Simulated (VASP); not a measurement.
Here is a VASP 6.6.1 calculation.

File INCAR:

```
PREC     = Accurate       # precision mode
ENCUT    = 520            # plane-wave cutoff, eV
EDIFF    = 1E-7           # SCF threshold, eV
ISMEAR   = -1             # smearing method
SIGMA    = 0.01           # smearing width, eV
LREAL    = False          # projectors in reciprocal space
LASPH    = True           # aspherical terms in the spheres
NELM     = 120            # most SCF steps
ALGO     = Normal         # electronic algorithm
ISIF     = 2              # what is computed and relaxed
LWAVE    = False          # write WAVECAR
LCHARG   = False          # write CHGCAR
GGA      = PE             # functional
IBRION   = 2              # ionic algorithm
NSW      = 90             # ionic steps
EDIFFG   = -0.02          # ionic threshold
GGA_COMPAT= False        
NELMIN   = 4
```

The input KPOINTS:

```
Automatic mesh
0
Gamma
  1 1 1
  0.25 0.25 0.25
```

POSCAR

```
Hf7SiO15
1.0
   -3.6047748000      3.6047748000      5.2647067900
    3.6047748000     -3.6047748000      5.2647067900
    3.6047748000      3.6047748000     -5.2647067900
Hf Si O
7 1 15
Direct
    0.0133877500      0.0105693900      0.5176268000
    0.0000000000      0.5000000000      0.0000000000
    0.5000000000      0.0000000000      0.0000000000
   -0.0100603000     -0.0200455600     -0.0023079100
    0.0000000000      0.5000000000      0.5000000000
    0.5000000000      0.0000000000      0.5000000000
    0.5000000000      0.5000000000      0.0000000000
    0.5000000000      0.5000000000      0.5000000000
    0.0966273700      0.3466273700      0.7500000000
    0.0840921100      0.8752354700      0.2554181700
    0.5966273700      0.8466273700      0.7500000000
    0.4033726300      0.1533726300      0.7500000000
    0.5986040000      0.3486040000      0.2500000000
    0.8692406400      0.1654447000      0.2395352200
    0.9033726300      0.6533726300      0.7500000000
    0.1533726300      0.4033726300      0.2500000000
    0.1492963700      0.8731708400      0.7095672900
    0.6347053200      0.3959005500      0.6803809100
    0.6533726300      0.9033726300      0.2500000000
    0.3378236400      0.0536938500      0.1928131800
    0.3747962800      0.6294548100      0.8178596200
    0.8687974400      0.1383439100      0.8038151000
    0.8466273700      0.5966273700      0.2500000000
```

Potentials or basis: VASP PAW PBE potentials, release 64 (Hf_pv, Si, O).

Run with:

```console
$ cat potpaw_PBE.64/Hf_pv/POTCAR potpaw_PBE.64/Si/POTCAR potpaw_PBE.64/O/POTCAR > POTCAR
$ mpirun -np 1 vasp_std > vasp.out
```

Problem. Estimate the energy gained by relaxing.

Solution. 216.8 meV/atom.

Final structure:
```
Hf Si O
1.0
    -3.60477    3.60477    5.26471
     3.60477   -3.60477    5.26471
     3.60477    3.60477   -5.26471
Hf Si O
7 1 15
Direct
  0.00102 0.00947 0.49259
  0.96851 0.49564 0.97382
  0.48427 0.99986 0.98440
  0.01446 0.00532 0.00258
  0.01363 0.51284 0.51046
  0.48584 0.96712 0.47315
  0.48592 0.51297 0.01899
  0.49151 0.50358 0.48848
  0.11527 0.34702 0.75467
  0.11573 0.86128 0.26969
  0.56199 0.78850 0.66897
  0.44083 0.15531 0.78629
  0.56327 0.39408 0.27522
  0.86839 0.14374 0.22513
  0.94304 0.66547 0.77941
  0.20690 0.40516 0.30110
  0.12782 0.90406 0.72463
  0.62586 0.43057 0.69659
  0.66779 0.88287 0.28476
  0.34939 0.04746 0.20232
  0.34882 0.64719 0.80172
  0.84689 0.13987 0.79232
  0.84691 0.55436 0.20742
```

Caveat: the k points lie up to 1.06 Å⁻¹ apart, too coarse for converged energies, forces and pressures.

Time and hardware: the PBE relaxation behind this (23 atoms in its input) took 43 min of wall time on one MPI rank of virtual AMD Turin. The host was shared, so the time is rough.
